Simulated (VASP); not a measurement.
A run of VASP 6.6.1 is set up as follows.

INCAR

```
  PREC = Accurate
  ENCUT = 520
  EDIFF = 1E-6
  ISMEAR = -1
  SIGMA = 0.01
  LREAL = F
  LASPH = T
  NELM = 120
  ALGO = Normal
  ISIF = 2
  LWAVE = F
  LCHARG = F
  GGA = PE
  NBANDS = 102
  GGA_COMPAT = F
```

The input KPOINTS:

```
regular mesh
0
Gamma
  1 1 1
```

Contents of POSCAR:

```
Hf8O15
1.0
    0.0000000000      5.0697034800      5.1017273300
    5.2943205200      0.0000000000      5.1017273300
    5.2943205200      5.0697034800      0.0000000000
Hf O
8 15
Direct
    0.2500286182      0.0089803241      0.0177690953
    0.7517511062      0.5107216963      0.5200889581
    0.2497498682      0.4720727150      1.0030072260
    0.7769247574      0.9862561063      0.4823463273
    0.2337347395      0.0075382491      0.5130239250
    0.7225153573      0.5359148929      0.0112342624
    0.2491631769      0.4985075145      0.4694472930
    0.7521168958      1.0057046066      0.9627591388
    0.0264294985      0.3138393727      0.0698009816
    0.5471461588      0.8349459335      0.5434422793
    0.9036517266      0.9605276747      0.1659844013
    0.1130384900      0.3859527016      0.3550368144
    0.6110573167      0.8929448582      0.8480305824
    0.3510150621      0.6493667047      0.1022086835
    0.8533640437      0.1526134749      0.5996874077
    0.1404469120      0.8429172852      0.4104359969
    0.5810515199      0.3683937732      0.8494644913
    0.4008354033      0.0835766086      0.1572644956
    0.8977740260      0.5798029812      0.6641895151
    0.2063480854      0.1599229595      0.7155076047
    0.7159168770      0.6580481639      0.2084720973
    0.0804923866      0.7874248331      0.8363839196
    0.5783377697      0.2961858400      0.3385728580
```

Potentials or basis: VASP PAW PBE potentials, release 64 (Hf_pv, O).

The run is started by

```sh
$ cat potpaw_PBE.64/Hf_pv/POTCAR potpaw_PBE.64/O/POTCAR > POTCAR
$ mpirun -np 1 vasp_gam > vasp.out
```

Question: Estimate the largest force.

Answer: 1.948 eV/Å.

Question: Estimate the pressure.

Answer: -2.1 GPa.

Question: What does it give for the band gap on the k mesh?

Answer: 1.26 eV.

Stress tensor (GPa, compression positive):
```
-2.91  0.85 -1.18
 0.85 -1.88  0.65
-1.18  0.65 -1.58
```

Caveat: the k points lie up to 1.06 Å⁻¹ apart; spin-orbit coupling is left out, which moves the levels of the heavy elements.

The PBE single point behind this (23 atoms in its input) took 74 s of wall time on one MPI rank of AMD EPYC 9R45 (Zen 5). The host was shared, so the time is rough.
